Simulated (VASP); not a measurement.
# GaAs in VASP: relaxation of the atoms with PBE

Aim: the relaxation of the atoms of GaAs with PBE.

Everything below comes from runs of VASP 6.6.1. Logs are shortened: lines on timing, memory, paths and dates and some standing lists are left out, and cuts for length are marked.

### Step 1. The cell of the first run

The cell holds a slab with vacuum, 6 atoms: a = 4.063 Å, b = 5.746 Å, c = 18.063 Å, α = 90.00°, β = 90.00°, γ = 90.00°.

### Step 2. Relaxation of the atoms, PBE

INCAR reads:

```
PREC     = Accurate       # precision mode
ENCUT    = 520            # plane-wave cutoff, eV
EDIFF    = 1E-6           # SCF threshold, eV
ISMEAR   = 0              # smearing method
SIGMA    = 0.05           # smearing width, eV
LREAL    = F              # projectors in reciprocal space
LASPH    = T              # aspherical terms in the spheres
NELM     = 100            # most SCF steps
ALGO     = Normal         # electronic algorithm
ISIF     = 2              # what is computed and relaxed
LWAVE    = F              # write WAVECAR
LCHARG   = F              # write CHGCAR
LDIPOL   = T            
IDIPOL   = 3            
DIPOL    = 0.5 0.5 0.500
GGA      = PE             # functional
IBRION   = 2              # ionic algorithm
NSW      = 70             # ionic steps
EDIFFG   = -0.03          # ionic threshold
KPAR     = 2
```

KPOINTS reads:

```
Automatic mesh
0
Gamma
  7 5 1
```

POSCAR reads:

```
GaAs
1.0
    4.0629609251      0.0000000000      0.0000000000
    0.0000000000      5.7458944437      0.0000000000
    0.0000000000      0.0000000000     18.0629609251
Ga As
3 3
Selective dynamics
Direct
    0.5000000000      0.5000000000      0.3875333634  F F F
    0.0000000000      0.0000000000      0.5000000000  T T T
    0.5000000000      0.5000000000      0.6124666366  T T T
    0.0000000000      0.2500000000      0.3875333634  F F F
    0.5000000000      0.7500000000      0.5000000000  T T T
    0.0000000000      0.2500000000      0.6124666366  T T T
```

Potentials or basis: VASP PAW PBE potentials, release 64 (Ga_d, As).

Started as:

```
$ cat potpaw_PBE.64/Ga_d/POTCAR potpaw_PBE.64/As/POTCAR > POTCAR
$ mpirun -np 2 vasp_std > vasp.out
```

OUTCAR:

```text
PREC = Accurate
   ENCUT = 520
   EDIFF = 1E-6
   ISMEAR = 0
   LREAL = F
   LASPH = T
   NELM = 100
   ISIF = 2
   GGA = PE
   IBRION = 2
   NSW = 70
   EDIFFG = -0.03

 ion  position               nearest neighbor table
   1  0.500  0.500  0.388-   5 2.49   4 2.49   4 2.49
   2  0.000  0.000  0.500-   4 2.49   6 2.49   5 2.49   5 2.49
   3  0.500  0.500  0.612-   5 2.49   6 2.49   6 2.49
   4  0.000  0.250  0.388-   2 2.49   1 2.49   1 2.49
   5  0.500  0.750  0.500-   1 2.49   3 2.49   2 2.49   2 2.49
   6  0.000  0.250  0.612-   2 2.49   3 2.49   3 2.49

  LATTYP: Found a simple orthorhombic cell.
 ALAT       =     4.0629609251
 B/A-ratio  =     1.4142135624
 C/A-ratio  =     4.4457628951

  Lattice vectors:

 A1 = (   4.0629609251,   0.0000000000,   0.0000000000)
 A2 = (   0.0000000000,   5.7458944437,   0.0000000000)
 A3 = (   0.0000000000,   0.0000000000,  18.0629609251)

Analysis of symmetry for initial positions (statically):
=====================================================================
 Subroutine PRICEL returns:
 Original cell was already a primitive cell.

 Routine SETGRP: Setting up the symmetry group for a
 simple orthorhombic supercell.

 Subroutine GETGRP returns: Found  4 space group operations
 (whereof  4 operations were pure point group operations)
 out of a pool of  8 trial point group operations.

The static configuration has the point symmetry C_2v.

Analysis of symmetry for dynamics (positions and initial velocities):
=====================================================================
 Subroutine PRICEL returns:
 Original cell was already a primitive cell.

 Routine SETGRP: Setting up the symmetry group for a
 simple orthorhombic supercell.

 Subroutine GETGRP returns: Found  4 space group operations
 (whereof  4 operations were pure point group operations)
 out of a pool of  8 trial point group operations.

The dynamic configuration has the point symmetry C_2v.

Analysis of constrained symmetry for selective dynamics:
=====================================================================
 Subroutine PRICEL returns:
 Original cell was already a primitive cell.

 Routine SETGRP: Setting up the symmetry group for a
 simple orthorhombic supercell.

 Subroutine GETGRP returns: Found  2 space group operations
 (whereof  2 operations were pure point group operations)
 out of a pool of  8 trial point group operations.

The constrained configuration has the point symmetry C_1h.

 Subroutine INISYM returns: Found  2 space group operations
 (whereof  2 operations are pure point group operations),
 and found     1 'primitive' translations

----------------------------------------------------------------------------------------

                                     Primitive cell

  volume of cell :     421.6860

  direct lattice vectors                    reciprocal lattice vectors
     4.062960925  0.000000000  0.000000000     0.246125921  0.000000000  0.000000000
     0.000000000  5.745894444  0.000000000     0.000000000  0.174037308  0.000000000
     0.000000000  0.000000000 18.062960925     0.000000000  0.000000000  0.055361909

  length of vectors
     4.062960925  5.745894444 18.062960925     0.246125921  0.174037308  0.055361909

  position of ions in fractional coordinates (direct lattice)
     0.500000000  0.500000000  0.387533363
     0.000000000  0.000000000  0.500000000
     0.500000000  0.500000000  0.612466637
     0.000000000  0.250000000  0.387533363
     0.500000000  0.750000000  0.500000000
     0.000000000  0.250000000  0.612466637

  ion indices of the primitive-cell ions
   primitive index   ion index
                 1           1
                 2           2
                 3           3
                 4           4
[... 44 lines left out ...]
   number of dos      NEDOS =    301   number of ions     NIONS =      6
   total plane-waves  NPLWV = 201600
   dimension x,y,z NGX =    30 NGY =   48 NGZ =  140
   dimension x,y,z NGXF=    60 NGYF=   96 NGZF=  280
   ions per type =               3   3
   NGX,Y,Z   is equivalent  to a cutoff of  12.28, 13.89, 12.89 a.u.
   NGXF,Y,Z  is equivalent  to a cutoff of  24.55, 27.78, 25.77 a.u.
 SYSTEM =  unknown system
   PREC   = accura    normal or accurate (medium, high low for compatibility)
   ISTART =      0    job   : 0-new  1-cont  2-samecut
   ICHARG =      2    charge: 1-file 2-atom 10-const
   ISPIN  =      1    spin polarized calculation?
   LNONCOLLINEAR =      F non collinear calculations
   LSORBIT =      F    spin-orbit coupling
   LASPH  =      T    aspherical Exc in radial PAW
   ENCUT  =  520.0 eV  38.22 Ry    6.18 a.u.   7.55 10.68 33.59*2*pi/ulx,y,z
   NELM   =    100;   NELMIN=  2; NELMDL= -5     # of ELM steps
   EDIFF  = 0.1E-05   stopping-criterion for ELM
   LREAL  =      F    real-space projection
   EDIFFG = -.3E-01   stopping-criterion for IOM
   NSW    =     70    number of steps for IOM
   IBRION =      2    ionic relax: 0-MD 1-quasi-New 2-CG
   NFREE  =      1    steps in history (QN), initial steepest desc. (CG)
   ISIF   =      2    stress and relaxation
   ISYM   =      2    0-nonsym 1-usesym 2-fastsym
   POTIM  = 0.5000    time-step for ionic-motion
   TEBEG  =    0.0;   TEEND  =   0.0 temperature during run
   PSTRESS=    0.0 pullay stress
   NELECT =      54.0000    total number of electrons
   NUPDOWN=      -1.0000    fix difference up-down
   EMIN   =  10.00;   EMAX   =-10.00  energy-range for DOS
   EFERMI =   0.00;   METHOD = LEGACY
   ISMEAR =     0;   SIGMA  =   0.05  broadening in eV -4-tet -1-fermi 0-gaus
   EFERMI_NEDOS =   21; number of points for ismear=-14 and -15
   IALGO  =     38    algorithm
   IMIX   =      4    mixing-type and parameters
     AMIX     =   0.40;   BMIX     =  1.00
     AMIX_MAG =   1.60;   BMIX_MAG =  1.00
  volume/ion in A,a.u.               =      70.28       474.28
  Fermi-wavevector in a.u.,A,eV,Ry     =   0.825169  1.559344  9.264264  0.680904
  Thomas-Fermi vector in A             =   1.936981
   LORBIT       =      0    0 simple, 1 ext, 2 COOP (PROOUT), +10 PAW based schemes
   GGA     = PE    functional components
   LHFCALC =     F    Hartree Fock is set to
   AEXX    =    0.0000 exact exchange contribution
   IVDW    =     0    specifies the selected vdW correction
   LEPSILON=     F    determine dielectric tensor
   LRPA    =     F    only Hartree local field effects (RPA)
 conjugate gradient relaxation of ions
 non-spin polarized calculation
 Gauss-broadening in eV      SIGMA  =   0.05
  energy-cutoff  :      520.00
  volume of cell :      421.69
 maximum number of plane-waves:     11385
 NGX is ok and might be reduce to    30

--------------------------------------- Ionic step        1  -------------------------------------------

 number of electron      54.0000042 magnetization

 Free energy of the ion-electron system (eV)
  ---------------------------------------------------
  ext. energy  EPLUGINS =         0.00000000
  ---------------------------------------------------
  free energy    TOTEN  =       -21.81206721 eV

  energy without entropy =      -21.80256127  energy(sigma->0) =      -21.80731424

------------------------ aborting loop because EDIFF is reached ----------------------------------------

  FORCE on cell =-STRESS in cart. coord.  units (eV):
  Direction    XX          YY          ZZ          XY          YZ          ZX
  --------------------------------------------------------------------------------------
  -------------------------------------------------------------------------------------
  Total       -1.7468411     -2.0370820      1.8875050      0.0000000     -0.0000157      0.0000000
  in kB       -6.6370450     -7.7398020      7.1714910      0.0000000     -0.0000595      0.0000000
  external PRESSURE =      -2.4017853 kB  Pullay stress =       0.0000000 kB
[... 61 lines left out ...]
  FREE ENERGIE OF THE ION-ELECTRON SYSTEM (eV)
  ---------------------------------------------------
  free  energy   TOTEN  =       -21.9887635655 eV

  energy  without entropy=      -21.9799886146  energy(sigma->0) =      -21.98437609

 dipolmoment           0.000000      0.000000     -0.001001 electrons x Angstroem

--------------------------------------- Ionic step        3  -------------------------------------------

 number of electron      54.0000027 magnetization

------------------------ aborting loop because EDIFF is reached ----------------------------------------
[... 29 lines left out ...]
  FREE ENERGIE OF THE ION-ELECTRON SYSTEM (eV)
  ---------------------------------------------------
  free  energy   TOTEN  =       -22.2936119488 eV

  energy  without entropy=      -22.2936119348  energy(sigma->0) =      -22.29361194

 vacuum level on the upper side and lower side of the slab       (xc-potential included)        -0.046        -0.298

[... ionic steps 4 to 24 ...]

--------------------------------------- Ionic step       25  -------------------------------------------

 number of electron      54.0000032 magnetization

------------------------ aborting loop because EDIFF is reached ----------------------------------------
[... 75 lines left out ...]
--------------------------------------- Ionic step       27  -------------------------------------------

 number of electron      54.0000035 magnetization

 dipolmoment           0.000000      0.000000      0.035384 electrons x Angstroem

 Free energy of the ion-electron system (eV)
  ---------------------------------------------------
  ext. energy  EPLUGINS =         0.00000000
  ---------------------------------------------------
  free energy    TOTEN  =       -22.71278219 eV

  energy without entropy =      -22.71278219  energy(sigma->0) =      -22.71278219

 E-fermi :  -1.8092     XC(G=0):  -3.9802

 val. band max:       -2.0340700477   @ k =   0.0000   0.0000   0.0000
 cond. band min:      -1.5754289230   @ k =   0.4286   0.0000   0.0000
 fundamental gap:      0.4586411247
 Fermi energy:        -1.8091744488

 k-point     1 :       0.0000    0.0000    0.0000
  band No.  band energies     occupation
      1     -16.9588      2.00000
      2     -16.8990      2.00000
      3     -16.8849      2.00000
      4     -16.8631      2.00000
      5     -16.8422      2.00000
      6     -16.8190      2.00000
[... 409 lines left out ...]
     31       1.0248      0.00000
     32       1.6163      0.00000

------------------------ aborting loop because EDIFF is reached ----------------------------------------

 vacuum level on the upper side and lower side of the slab       (xc-potential included)         0.059        -0.143

  FORCE on cell =-STRESS in cart. coord.  units (eV):
  Direction    XX          YY          ZZ          XY          YZ          ZX
  --------------------------------------------------------------------------------------
  -------------------------------------------------------------------------------------
  Total       -2.4126335     -2.4373342     -0.0396531      0.0000000      0.0263767      0.0000000
  in kB       -9.1666933     -9.2605426     -0.1506600      0.0000000      0.1002170      0.0000000
  external PRESSURE =      -6.1926320 kB  Pullay stress =       0.0000000 kB
[... 21 lines left out ...]
  FREE ENERGIE OF THE ION-ELECTRON SYSTEM (eV)
  ---------------------------------------------------
  free  energy   TOTEN  =       -22.7127821948 eV

  energy  without entropy=      -22.7127821948  energy(sigma->0) =      -22.71278219

 reached required accuracy - stopping structural energy minimisation

 vacuum level on the upper side and lower side of the slab         2.867         2.648
```

Wall time 34 min (2 MPI ranks of Intel Xeon Platinum 8124M at 3.00GHz (Skylake/Cascade Lake), shared host); peak memory 0.58 GiB.

What came out:

```yaml
Free_energy: -22.7128 eV
Energy_gained_by_relaxing: 150.1 meV/atom
Ionic_steps: 27
Band_gap_on_the_k_mesh: 0.46 eV (least direct gap 0.72 eV)
```

Step by step:
```tsv
step	energy change (eV)	largest force on free atoms (eV/Å)	pressure (GPa)
1	0.0000	1.2500	-0.24
2	-0.1767	1.0767	-0.26
3	-0.4815	1.1215	-0.24
4	-0.4960	1.2488	-0.22
5	-0.6367	1.1243	-0.42
6	-0.7511	1.0439	-0.80
7	-0.8213	0.5721	-0.81
8	-0.8496	0.2837	-0.79
9	-0.8573	0.1749	-0.79
10	-0.8632	0.2562	-0.79
11	-0.8705	0.1713	-0.76
12	-0.8809	0.2937	-0.65
13	-0.8857	0.2197	-0.63
14	-0.8927	0.1525	-0.58
15	-0.8928	0.1762	-0.57
16	-0.8955	0.1324	-0.56
17	-0.8974	0.0703	-0.53
18	-0.8975	0.0700	-0.52
19	-0.8981	0.0458	-0.54
20	-0.8982	0.0618	-0.55
21	-0.8988	0.0443	-0.55
22	-0.8998	0.0517	-0.59
23	-0.8988	0.1257	-0.66
24	-0.9000	0.0690	-0.61
25	-0.9004	0.0392	-0.62
26	-0.9005	0.0458	-0.63
27	-0.9007	0.0141	-0.62
```

Final structure:
```
Ga As
1.0
     4.06296    0.00000    0.00000
     0.00000    5.74589    0.00000
     0.00000    0.00000   18.06296
Ga As
3 3
Cartesian
  2.0315 2.8729 7.0000
  0.0000 0.3683 9.2637
  2.0315 2.8042 10.5583
  0.0000 1.4365 7.0000
  2.0315 4.6528 8.8615
  0.0000 1.6615 11.4039
```

Caveat: semilocal functionals underestimate gaps, and a narrow one can read as zero.
